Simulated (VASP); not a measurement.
# Si3C4 (P-43m) in VASP: single point with PBE

Aim: the single point of Si3C4 with PBE.

Program: VASP 6.6.1. These are calculated values, not measurements. Logs are shortened: lines on timing, memory, paths and dates and some standing lists are left out, and cuts for length are marked.

**1. The cell of the first run**

It takes space group P-43m (No. 215, cubic). The conventional cell has a = 4.417 Å, b = 4.417 Å, c = 4.417 Å, α = 90.00°, β = 90.00°, γ = 90.00°. Si (site symmetry -42m) has 4 C at 1.86 Å within 2.5 Å. Within 2.5 Å of C (site symmetry 3m) lie 3 Si at 1.86 Å.

**2. Single point, PBE**

File INCAR:

```
  ALGO = Normal
  EDIFF = 1E-6
  ENCUT = 600
  GGA = PE
  GGA_COMPAT = F
  ISIF = 2
  ISMEAR = 0
  LASPH = T
  LCHARG = F
  LREAL = F
  LWAVE = F
  NBANDS = 23
  NELM = 120
  PREC = Accurate
  SIGMA = 0.1
```

File KPOINTS:

```
k-points
0
Gamma
  8 8 8
```

File POSCAR:

```
Si3C4
1.0
    4.4169161666      0.0000000000      0.0000000000
    0.0000000000      4.4169161666      0.0000000000
    0.0000000000      0.0000000000      4.4169161666
Si C
3 4
Direct
    0.0000000000      0.0000000000      0.5000000000
    0.5000000000      0.0000000000      0.0000000000
    0.0000000000      0.5000000000      0.0000000000
    0.7730768700      0.7730768700      0.7730768700
    0.2269231300      0.2269231300      0.7730768700
    0.2269231300      0.7730768700      0.2269231300
    0.7730768700      0.2269231300      0.2269231300
```

Potentials or basis: VASP PAW PBE potentials, release 64 (Si, C).

Started as:

```
$ cat potpaw_PBE.64/Si/POTCAR potpaw_PBE.64/C/POTCAR > POTCAR
$ mpirun -np 1 vasp_std > vasp.out
```

OUTCAR:

```text
EDIFF = 1E-6
   ENCUT = 600
   GGA = PE
   ISIF = 2
   ISMEAR = 0
   LASPH = T
   LREAL = F
   NELM = 120
   PREC = Accurate

 ion  position               nearest neighbor table
   1  0.000  0.000  0.500-   4 1.86   5 1.86   6 1.86   7 1.86   2 3.12   3 3.12   2 3.12   3 3.12
                             3 3.12   3 3.12   2 3.12   2 3.12
   2  0.500  0.000  0.000-   4 1.86   5 1.86   6 1.86   7 1.86   1 3.12   3 3.12   1 3.12   3 3.12
                             1 3.12   3 3.12   1 3.12   3 3.12
   3  0.000  0.500  0.000-   4 1.86   5 1.86   6 1.86   7 1.86   1 3.12   2 3.12   1 3.12   1 3.12
                             2 3.12   1 3.12   2 3.12   2 3.12
   4  0.773  0.773  0.773-   1 1.86   2 1.86   3 1.86
   5  0.227  0.227  0.773-   1 1.86   2 1.86   3 1.86
   6  0.227  0.773  0.227-   1 1.86   2 1.86   3 1.86
   7  0.773  0.227  0.227-   1 1.86   2 1.86   3 1.86

  LATTYP: Found a simple cubic cell.
 ALAT       =     4.4169161666

  Lattice vectors:

 A1 = (   4.4169161666,   0.0000000000,   0.0000000000)
 A2 = (   0.0000000000,   4.4169161666,   0.0000000000)
 A3 = (   0.0000000000,   0.0000000000,   4.4169161666)

Analysis of symmetry for initial positions (statically):
=====================================================================
 Subroutine PRICEL returns:
 Original cell was already a primitive cell.

 Routine SETGRP: Setting up the symmetry group for a
 simple cubic supercell.

 Subroutine GETGRP returns: Found 24 space group operations
 (whereof 24 operations were pure point group operations)
 out of a pool of 48 trial point group operations.

The static configuration has the point symmetry T_d .

Analysis of symmetry for dynamics (positions and initial velocities):
=====================================================================
 Subroutine PRICEL returns:
 Original cell was already a primitive cell.

 Routine SETGRP: Setting up the symmetry group for a
 simple cubic supercell.

 Subroutine GETGRP returns: Found 24 space group operations
 (whereof 24 operations were pure point group operations)
 out of a pool of 48 trial point group operations.

The dynamic configuration has the point symmetry T_d .

 Subroutine INISYM returns: Found 24 space group operations
 (whereof 24 operations are pure point group operations),
 and found     1 'primitive' translations

[... 105 lines left out ...]
   LREAL  =      F    real-space projection
   EDIFFG = 0.1E-04   stopping-criterion for IOM
   NSW    =      0    number of steps for IOM
   IBRION =     -1    ionic relax: 0-MD 1-quasi-New 2-CG
   NFREE  =      0    steps in history (QN), initial steepest desc. (CG)
   ISIF   =      2    stress and relaxation
   ISYM   =      2    0-nonsym 1-usesym 2-fastsym
   POTIM  = 0.5000    time-step for ionic-motion
   TEBEG  =    0.0;   TEEND  =   0.0 temperature during run
   PSTRESS=    0.0 pullay stress
   NELECT =      28.0000    total number of electrons
   NUPDOWN=      -1.0000    fix difference up-down
   EMIN   =  10.00;   EMAX   =-10.00  energy-range for DOS
   EFERMI =   0.00;   METHOD = LEGACY
   ISMEAR =     0;   SIGMA  =   0.10  broadening in eV -4-tet -1-fermi 0-gaus
   EFERMI_NEDOS =   21; number of points for ismear=-14 and -15
   IALGO  =     38    algorithm
   IMIX   =      4    mixing-type and parameters
     AMIX     =   0.40;   BMIX     =  1.00
     AMIX_MAG =   1.60;   BMIX_MAG =  1.00
  volume/ion in A,a.u.               =      12.31        83.07
  Fermi-wavevector in a.u.,A,eV,Ry     =   1.125490  2.126868 17.234881  1.266728
  Thomas-Fermi vector in A             =   2.262167
   LORBIT       =      0    0 simple, 1 ext, 2 COOP (PROOUT), +10 PAW based schemes
   GGA     = PE    functional components
   LHFCALC =     F    Hartree Fock is set to
   AEXX    =    0.0000 exact exchange contribution
   IVDW    =     0    specifies the selected vdW correction
   LEPSILON=     F    determine dielectric tensor
   LRPA    =     F    only Hartree local field effects (RPA)
 non-spin polarized calculation
 Gauss-broadening in eV      SIGMA  =   0.10
  energy-cutoff  :      600.00
  volume of cell :       86.17
 maximum number of plane-waves:      2897
 NGX is ok and might be reduce to    36

 number of electron      27.9999999 magnetization

 Free energy of the ion-electron system (eV)
  ---------------------------------------------------
  ext. energy  EPLUGINS =         0.00000000
  ---------------------------------------------------
  free energy    TOTEN  =       -48.06546061 eV

  energy without entropy =      -48.05262397  energy(sigma->0) =      -48.05904229

 E-fermi :   5.9392     XC(G=0): -10.2940

 val. band max:        5.9359299371   @ k =   0.5000   0.5000   0.2500
 cond. band min:       5.9522597319   @ k =   0.5000   0.2500   0.1250
 fundamental gap:      0.0163297948
 Fermi energy:         5.9391736705

 k-point     1 :       0.0000    0.0000    0.0000
  band No.  band energies     occupation
      1      -9.4714      2.00000
      2      -4.7528      2.00000
      3      -4.7528      2.00000
      4      -4.7528      2.00000
      5      -2.5043      2.00000
      6      -2.5043      2.00000
[... 613 lines left out ...]
     22      13.4813      0.00000
     23      14.2988      0.00000

 [... further k-points ...]

------------------------ aborting loop because EDIFF is reached ----------------------------------------

  FORCE on cell =-STRESS in cart. coord.  units (eV):
  Direction    XX          YY          ZZ          XY          YZ          ZX
  --------------------------------------------------------------------------------------
  -------------------------------------------------------------------------------------
  Total       -0.1111945     -0.1111945     -0.1111945      0.0000000     -0.0000000     -0.0000000
  in kB       -2.0674571     -2.0674571     -2.0674571      0.0000000     -0.0000000     -0.0000000
  external PRESSURE =      -2.0674571 kB  Pullay stress =       0.0000000 kB

 VOLUME and BASIS-vectors are now :
 -----------------------------------------------------------------------------
  energy-cutoff  :      600.00
  volume of cell :       86.17
      direct lattice vectors                 reciprocal lattice vectors
     4.416916167  0.000000000  0.000000000     0.226402305  0.000000000  0.000000000
     0.000000000  4.416916167  0.000000000     0.000000000  0.226402305  0.000000000
     0.000000000  0.000000000  4.416916167     0.000000000  0.000000000  0.226402305

 POSITION                                       TOTAL-FORCE (eV/Angst)
 -----------------------------------------------------------------------------------
      0.00000      0.00000      2.20846         0.000000     -0.000000      0.000000
      2.20846      0.00000      0.00000         0.000000     -0.000000      0.000000
      0.00000      2.20846      0.00000         0.000000      0.000000      0.000000
      3.41462      3.41462      3.41462         0.001170      0.001170      0.001170
      1.00230      1.00230      3.41462        -0.001170     -0.001170      0.001170
      1.00230      3.41462      1.00230        -0.001170      0.001170     -0.001170
      3.41462      1.00230      1.00230         0.001170     -0.001170     -0.001170
 -----------------------------------------------------------------------------------
    total drift:                               -0.000000     -0.000000      0.000000

  FREE ENERGIE OF THE ION-ELECTRON SYSTEM (eV)
  ---------------------------------------------------
  free  energy   TOTEN  =       -48.0654606052 eV

  energy  without entropy=      -48.0526239684  energy(sigma->0) =      -48.05904229
```

stdout:

```text
POSCAR found type information on POSCAR SiC
 POSCAR found :  2 types and       7 ions
 scaLAPACK will be used
 LDA part: xc-table for (Slater+PW92), standard interpolation
 POSCAR, INCAR and KPOINTS ok, starting setup
 FFT: planning ... GRIDC
 FFT: planning ... GRID_SOFT
 FFT: planning ... GRID
 WAVECAR not read
 entering main loop
```

It took 59 s on 1 thread of Intel Xeon 8481C, shared host; peak memory 0.23 GiB.

What came out:

```
Free energy            : -48.0655 eV
Pressure               : -0.2 GPa
Band gap on the k mesh : zero (bands 14 and 15 overlap by 0.55 eV)
```

Forces in eV/Å, atoms in the order of the input:
```
Si   0.000  0.000  0.000
Si   0.000  0.000  0.000
Si   0.000  0.000  0.000
C    0.001  0.001  0.001
C   -0.001 -0.001  0.001
C   -0.001  0.001 -0.001
C    0.001 -0.001 -0.001
```

Caveat: semilocal functionals underestimate gaps, and a narrow one can read as zero.
